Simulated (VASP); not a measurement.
# Ge (Fd-3m) in VASP: single point with LDA

Aim: the single point of Ge with LDA.

All numbers are computed with VASP 6.6.1; they aren't measurements. Logs are shortened: lines on timing, memory, paths and dates and some standing lists are left out, and cuts for length are marked.

### 1 The cell of the first run

Symmetry: Fd-3m, No. 227, cubic system. The conventional cell has a = 5.622 Å, b = 5.622 Å, c = 5.622 Å, α = 90.00°, β = 90.00°, γ = 90.00°. Within 3.2 Å of Ge (site symmetry -43m) lie 4 Ge at 2.43 Å.

### 2 Single point, LDA

INCAR

```
ALGO = Normal ; EDIFF = 1E-6
ENCUT = 500 ; GGA = CA
GGA_COMPAT = F ; ISIF = 2
ISMEAR = 0 ; LASPH = T
LCHARG = F ; LREAL = F
LWAVE = F ; NBANDS = 21
NELM = 120 ; PREC = Accurate
SIGMA = 0.1
```

KPOINTS

```
k-points
0
Gamma
  14 14 14
```

POSCAR

```
Ge
1.0
    0.0000000000      2.8107737102      2.8107737102
    2.8107737102      0.0000000000      2.8107737102
    2.8107737102      2.8107737102      0.0000000000
Ge
2
Direct
    0.0000000000      0.0000000000      0.0000000000
    0.2500000000      0.2500000000      0.2500000000
```

Potentials or basis: VASP PAW LDA potentials, release 64 (Ge_d).

Started as:

```console
> cat potpaw_LDA.64/Ge_d/POTCAR > POTCAR
> mpirun -np 1 vasp_std > vasp.out
```

OUTCAR:

```text
EDIFF = 1E-6
   ENCUT = 500
   GGA = CA
   ISIF = 2
   ISMEAR = 0
   LASPH = T
   LREAL = F
   NELM = 120
   PREC = Accurate

 ion  position               nearest neighbor table
   1  0.000  0.000  0.000-   2 2.43   2 2.43   2 2.43   2 2.43
   2  0.250  0.250  0.250-   1 2.43   1 2.43   1 2.43   1 2.43

  LATTYP: Found a face centered cubic cell.
 ALAT       =     5.6215474204

  Lattice vectors:

 A1 = (   0.0000000000,   2.8107737102,   2.8107737102)
 A2 = (   2.8107737102,   0.0000000000,   2.8107737102)
 A3 = (   2.8107737102,   2.8107737102,   0.0000000000)

Analysis of symmetry for initial positions (statically):
=====================================================================
 Subroutine PRICEL returns:
 Original cell was already a primitive cell.

 Routine SETGRP: Setting up the symmetry group for a
 face centered cubic supercell.

 Subroutine GETGRP returns: Found 48 space group operations
 (whereof 24 operations were pure point group operations)
 out of a pool of 48 trial point group operations.

The static configuration has the point symmetry T_d .
 The point group associated with its full space group is O_h .

Analysis of symmetry for dynamics (positions and initial velocities):
=====================================================================
 Subroutine PRICEL returns:
 Original cell was already a primitive cell.

 Routine SETGRP: Setting up the symmetry group for a
 face centered cubic supercell.

 Subroutine GETGRP returns: Found 48 space group operations
 (whereof 24 operations were pure point group operations)
 out of a pool of 48 trial point group operations.

The dynamic configuration has the point symmetry T_d .
 The point group associated with its full space group is O_h .

 Subroutine INISYM returns: Found 48 space group operations
 (whereof 24 operations are pure point group operations),
 and found     1 'primitive' translations

----------------------------------------------------------------------------------------

                                     Primitive cell

  volume of cell :      44.4127

  direct lattice vectors                    reciprocal lattice vectors
     0.000000000  2.810773710  2.810773710    -0.177886963  0.177886963  0.177886963
     2.810773710  0.000000000  2.810773710     0.177886963 -0.177886963  0.177886963
     2.810773710  2.810773710  0.000000000     0.177886963  0.177886963 -0.177886963

  length of vectors
     3.975034302  3.975034302  3.975034302     0.308109259  0.308109259  0.308109259

  position of ions in fractional coordinates (direct lattice)
     0.000000000  0.000000000  0.000000000
     0.250000000  0.250000000  0.250000000

  ion indices of the primitive-cell ions
   primitive index   ion index
                 1           1
                 2           2

----------------------------------------------------------------------------------------

 KPOINTS: k-points

Automatic generation of k-mesh.
 Grid dimensions read from file:
 generate k-points for:   14   14   14

 Generating k-lattice:

  Cartesian coordinates                     Fractional coordinates (reciprocal lattice)
    -0.012706212  0.012706212  0.012706212     0.071428571  0.000000000  0.000000000
     0.012706212 -0.012706212  0.012706212     0.000000000  0.071428571  0.000000000
     0.012706212  0.012706212 -0.012706212     0.000000000  0.000000000  0.071428571

  Length of vectors
     0.022007804  0.022007804  0.022007804

  Shift w.r.t. Gamma in fractional coordinates (k-lattice)
     0.000000000  0.000000000  0.000000000

 Subroutine IBZKPT returns following result:
 ===========================================

 Found    104 irreducible k-points:

 Following reciprocal coordinates:
            Coordinates               Weight
  0.000000  0.000000  0.000000      1.000000
  0.071429  0.000000  0.000000      8.000000
  0.142857  0.000000  0.000000      8.000000
  0.214286  0.000000  0.000000      8.000000
  0.285714  0.000000  0.000000      8.000000
  0.357143  0.000000  0.000000      8.000000
[... 16 lines left out ...]
  0.214286  0.142857  0.000000     24.000000
  0.285714  0.142857  0.000000     24.000000
 [... further k-points ...]
   k-points           NKPTS =    104   k-points in BZ     NKDIM =    104   number of bands    NBANDS=     21
   number of dos      NEDOS =    301   number of ions     NIONS =      2
   total plane-waves  NPLWV =  27000
   dimension x,y,z NGX =    30 NGY =   30 NGZ =   30
   dimension x,y,z NGXF=    60 NGYF=   60 NGZF=   60
   ions per type =               2
   NGX,Y,Z   is equivalent  to a cutoff of  12.55, 12.55, 12.55 a.u.
   NGXF,Y,Z  is equivalent  to a cutoff of  25.09, 25.09, 25.09 a.u.
 SYSTEM =  unknown system
   PREC   = accura    normal or accurate (medium, high low for compatibility)
   ISTART =      0    job   : 0-new  1-cont  2-samecut
   ICHARG =      2    charge: 1-file 2-atom 10-const
   ISPIN  =      1    spin polarized calculation?
   LNONCOLLINEAR =      F non collinear calculations
   LSORBIT =      F    spin-orbit coupling
   LASPH  =      T    aspherical Exc in radial PAW
   ENCUT  =  500.0 eV  36.75 Ry    6.06 a.u.   7.25  7.25  7.25*2*pi/ulx,y,z
   NELM   =    120;   NELMIN=  2; NELMDL= -5     # of ELM steps
   EDIFF  = 0.1E-05   stopping-criterion for ELM
   LREAL  =      F    real-space projection
   EDIFFG = 0.1E-04   stopping-criterion for IOM
   NSW    =      0    number of steps for IOM
   IBRION =     -1    ionic relax: 0-MD 1-quasi-New 2-CG
   NFREE  =      0    steps in history (QN), initial steepest desc. (CG)
   ISIF   =      2    stress and relaxation
   ISYM   =      2    0-nonsym 1-usesym 2-fastsym
   POTIM  = 0.5000    time-step for ionic-motion
   TEBEG  =    0.0;   TEEND  =   0.0 temperature during run
   PSTRESS=    0.0 pullay stress
   NELECT =      28.0000    total number of electrons
   NUPDOWN=      -1.0000    fix difference up-down
   EMIN   =  10.00;   EMAX   =-10.00  energy-range for DOS
   EFERMI =   0.00;   METHOD = LEGACY
   ISMEAR =     0;   SIGMA  =   0.10  broadening in eV -4-tet -1-fermi 0-gaus
   EFERMI_NEDOS =   21; number of points for ismear=-14 and -15
   IALGO  =     38    algorithm
   IMIX   =      4    mixing-type and parameters
     AMIX     =   0.40;   BMIX     =  1.00
     AMIX_MAG =   1.60;   BMIX_MAG =  1.00
  volume/ion in A,a.u.               =      22.21       149.86
  Fermi-wavevector in a.u.,A,eV,Ry     =   1.403756  2.652714 26.810701  1.970531
  Thomas-Fermi vector in A             =   2.526386
   LORBIT       =      0    0 simple, 1 ext, 2 COOP (PROOUT), +10 PAW based schemes
   GGA     = CA    functional components
   LHFCALC =     F    Hartree Fock is set to
   AEXX    =    0.0000 exact exchange contribution
   IVDW    =     0    specifies the selected vdW correction
   LEPSILON=     F    determine dielectric tensor
   LRPA    =     F    only Hartree local field effects (RPA)
 non-spin polarized calculation
 Gauss-broadening in eV      SIGMA  =   0.10
  energy-cutoff  :      500.00
  volume of cell :       44.41
 maximum number of plane-waves:      1158
 NGX is ok and might be reduce to    30

 number of electron      28.0000032 magnetization

 Free energy of the ion-electron system (eV)
  ---------------------------------------------------
  ext. energy  EPLUGINS =         0.00000000
  ---------------------------------------------------
  free energy    TOTEN  =       -10.39168785 eV

  energy without entropy =      -10.39150654  energy(sigma->0) =      -10.39159719

 E-fermi :   4.9500     XC(G=0): -10.3797

 val. band max:        4.9457969543   @ k =   0.0000   0.0000   0.0000
 cond. band min:       5.0385544444   @ k =   0.5000   0.0000   0.0000
 fundamental gap:      0.0927574901
 Fermi energy:         4.9499661339

 k-point     1 :       0.0000    0.0000    0.0000
  band No.  band energies     occupation
      1     -20.0553      2.00000
      2     -20.0553      2.00000
      3     -20.0553      2.00000
      4     -20.0170      2.00000
      5     -20.0170      2.00000
      6     -19.7957      2.00000
[... 13 lines left out ...]
     20      14.5161      0.00000
     21      14.5161      0.00000

 k-point     2 :       0.0714    0.0000    0.0000
  band No.  band energies     occupation
      1     -20.0587      2.00000
      2     -20.0587      2.00000
      3     -20.0544      2.00000
      4     -20.0123      2.00000
      5     -20.0123      2.00000
      6     -19.8011      2.00000
[... 13 lines left out ...]
     20      14.0000      0.00000
     21      14.0000      0.00000

 k-point     3 :       0.1429    0.0000    0.0000
  band No.  band energies     occupation
      1     -20.0655      2.00000
      2     -20.0655      2.00000
      3     -20.0519      2.00000
      4     -20.0023      2.00000
      5     -20.0023      2.00000
      6     -19.8102      2.00000
[... 13 lines left out ...]
     20      13.4229      0.00000
     21      13.4229      0.00000

 k-point     4 :       0.2143    0.0000    0.0000
  band No.  band energies     occupation
      1     -20.0718      2.00000
      2     -20.0718      2.00000
      3     -20.0482      2.00000
      4     -19.9917      2.00000
      5     -19.9917      2.00000
      6     -19.8187      2.00000
[... 13 lines left out ...]
     20      13.2070      0.00000
     21      13.2070      0.00000

 k-point     5 :       0.2857    0.0000    0.0000
  band No.  band energies     occupation
      1     -20.0764      2.00000
      2     -20.0764      2.00000
      3     -20.0441      2.00000
      4     -19.9829      2.00000
      5     -19.9829      2.00000
      6     -19.8251      2.00000
[... 13 lines left out ...]
     20      13.4806      0.00000
     21      13.4806      0.00000
[... 382 lines left out ...]
     20      13.2470      0.00000
     21      13.8021      0.00000

 k-point    22 :       0.1429    0.1429    0.0000
  band No.  band energies     occupation
      1     -20.0640      2.00000
      2     -20.0629      2.00000
      3     -20.0629      2.00000
      4     -20.0047      2.00000
      5     -19.9861      2.00000
      6     -19.8389      2.00000
[... 13 lines left out ...]
     20      12.7555      0.00000
     21      14.8666      0.00000

 k-point    23 :       0.2143    0.1429    0.0000
  band No.  band energies     occupation
      1     -20.0727      2.00000
      2     -20.0674      2.00000
      3     -20.0578      2.00000
      4     -19.9967      2.00000
      5     -19.9735      2.00000
      6     -19.8527      2.00000
[... 13 lines left out ...]
     20      13.5450      0.00000
     21      14.7604      0.00000

 k-point    24 :       0.2857    0.1429    0.0000
  band No.  band energies     occupation
      1     -20.0814      2.00000
      2     -20.0725      2.00000
      3     -20.0493      2.00000
      4     -19.9870      2.00000
      5     -19.9622      2.00000
      6     -19.8631      2.00000
[... 13 lines left out ...]
     20      14.1652      0.00000
     21      14.7887      0.00000

 [... further k-points ...]

------------------------ aborting loop because EDIFF is reached ----------------------------------------

  FORCE on cell =-STRESS in cart. coord.  units (eV):
  Direction    XX          YY          ZZ          XY          YZ          ZX
  --------------------------------------------------------------------------------------
  -------------------------------------------------------------------------------------
  Total        0.0446957      0.0446957      0.0446957      0.0000000      0.0000000     -0.0000000
  in kB        1.6123840      1.6123840      1.6123840      0.0000000      0.0000000     -0.0000000
  external PRESSURE =       1.6123840 kB  Pullay stress =       0.0000000 kB

 VOLUME and BASIS-vectors are now :
 -----------------------------------------------------------------------------
  energy-cutoff  :      500.00
  volume of cell :       44.41
      direct lattice vectors                 reciprocal lattice vectors
     0.000000000  2.810773710  2.810773710    -0.177886963  0.177886963  0.177886963
     2.810773710  0.000000000  2.810773710     0.177886963 -0.177886963  0.177886963
     2.810773710  2.810773710  0.000000000     0.177886963  0.177886963 -0.177886963

 POSITION                                       TOTAL-FORCE (eV/Angst)
 -----------------------------------------------------------------------------------
      0.00000      0.00000      0.00000         0.000000      0.000000      0.000000
      1.40539      1.40539      1.40539        -0.000000     -0.000000     -0.000000
 -----------------------------------------------------------------------------------
    total drift:                                0.000000     -0.000000      0.000000

  FREE ENERGIE OF THE ION-ELECTRON SYSTEM (eV)
  ---------------------------------------------------
  free  energy   TOTEN  =       -10.3916878503 eV

  energy  without entropy=      -10.3915065368  energy(sigma->0) =      -10.39159719
```

Wall time 49 s (1 thread of Intel Xeon 8481C, shared host); peak memory 0.19 GiB.

What came out:

* Free energy: -10.3917 eV
* Pressure: 0.2 GPa
* Band gap on the k mesh: 0.03 eV

A k mesh can miss the band edges.

The gap in the log of VASP goes by the Fermi energy; the results here count the filled bands.